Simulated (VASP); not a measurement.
Wanted: the native input for a VASP 6.6.1 run.

- Task: single point
- Functional: PBEsol
- Dispersion: D3(BJ)
- Potentials or basis: VASP PAW PBE potentials, release 64 (Sn_d)
- Cutoff: 500 eV
- k mesh: 8 × 8 × 8
- Occupations: gaussian, width 0.1 eV
- Spin: no spin polarisation
- Dipole correction: no
- Further INCAR settings: ALGO = Normal; EDIFF = 1e-06; NBANDS = 13

The structure of Sn lies in POSCAR:

```
Sn
1.0
   -1.7265390000      1.7755470000      2.3383420000
    1.7265390000     -1.7755470000      2.3383420000
    1.7265390000      1.7755470000     -2.3383420000
Sn
1
Direct
    0.0000000000      0.0000000000      0.0000000000
```

One way to write it, as run:

INCAR

```
PREC     = Accurate       # precision mode
ENCUT    = 500            # plane-wave cutoff, eV
EDIFF    = 1E-6           # SCF threshold, eV
ISMEAR   = 0              # smearing method
SIGMA    = 0.1            # smearing width, eV
LREAL    = F              # projectors in reciprocal space
LASPH    = T              # aspherical terms in the spheres
NELM     = 120            # most SCF steps
ALGO     = Normal         # electronic algorithm
ISIF     = 2              # what is computed and relaxed
LWAVE    = F              # write WAVECAR
LCHARG   = T              # write CHGCAR
GGA      = PS             # functional
IVDW     = 12             # dispersion correction
LELF     = T              # ELF
LVHAR    = T            
NBANDS   = 13             # bands
GGA_COMPAT= F
```

KPOINTS

```
regular mesh
0
Gamma
  8 8 8
```

Potentials or basis: VASP PAW PBE potentials, release 64 (Sn_d).

Launch:

```console
$ cat potpaw_PBE.64/Sn_d/POTCAR > POTCAR
$ mpirun -np 1 vasp_std > vasp.out
```

Results of the run:

| Property | Result |
| --- | --- |
| Pressure | -5.9 GPa |
| Band gap on the k mesh | zero (bands 7 and 8 overlap by 8.56 eV) |
| Dispersion energy per atom | -0.368 eV |

Caveat: the cell stands under tension; the PAW data sets were made with another functional, which shifts forces and pressure a little; spin-orbit coupling is left out, which moves the levels of the heavy elements.

Run time: 62 s on 1 thread of Intel Xeon 8481C, on a shared host, peak memory 0.18 GiB.
